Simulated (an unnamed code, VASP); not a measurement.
## SnSb2 in VASP and in the unnamed code

```
CELL_PARAMETERS angstrom
5.68795 0.00000 0.00000
0.00000 5.68795 0.00000
0.00000 0.00000 5.68795
ATOMIC_POSITIONS crystal
Sn 0.00000 0.00000 0.00000
Sn 0.50000 0.50000 0.50000
Sb 0.25000 0.25000 0.25000
Sb 0.25000 0.75000 0.75000
Sb 0.75000 0.75000 0.25000
Sb 0.75000 0.25000 0.75000
```

Alike in both runs: task relaxation of cell and atoms; functional r2SCAN; k mesh 4 × 4 × 4; occupations gaussian, width 0.1 eV; no spin polarisation.

|  | VASP | unnamed code |
| --- | --- | --- |
| version | VASP 6.6.1 | unnamed code |
| potentials or method | VASP PAW PBE potentials, release 64 (Sn_d, Sb) | scalar-relativistic, plane waves, PAW |
| plane-wave cutoff (eV) | 600 | 500 |
| valence electrons in the cell | 48 | 88 |

```tsv
	VASP	unnamed code	unnamed code less VASP
gap on the k mesh at the Fermi level, each at its own relaxed structure (eV)	none	none	-
relaxed volume (Å³/atom)	44.09	44.06	-0.030
relaxed length of the cell vector where the two differ most in proportion (Å)	6.420	6.418	-0.0014
```

VASP's potentials were made for PBE, not for r2SCAN. A gap of «none» marks a metal or a gap that the smearing closes. VASP's potentials hold 48 valence electrons a cell and the unnamed code's 88, so a difference there can come from the potentials and not from the codes.

Spin-orbit coupling is off throughout. Noted on VASP's run: the volume moved by over 15 %.

Cost of the runs:

- unnamed code: 120 s of wall time on 1 thread of an Arm Neoverse V1, started by `dft run input.yaml --threads 1 --pin off --max-ram 2560MiB --backend cpu --events-out ev --progress --plain --runs-dir out`.

Each time is that of a single run on a host shared with other jobs, which can slow it. The unnamed code's time covers its whole relaxation, of 6 steps. The unnamed code was a development build.
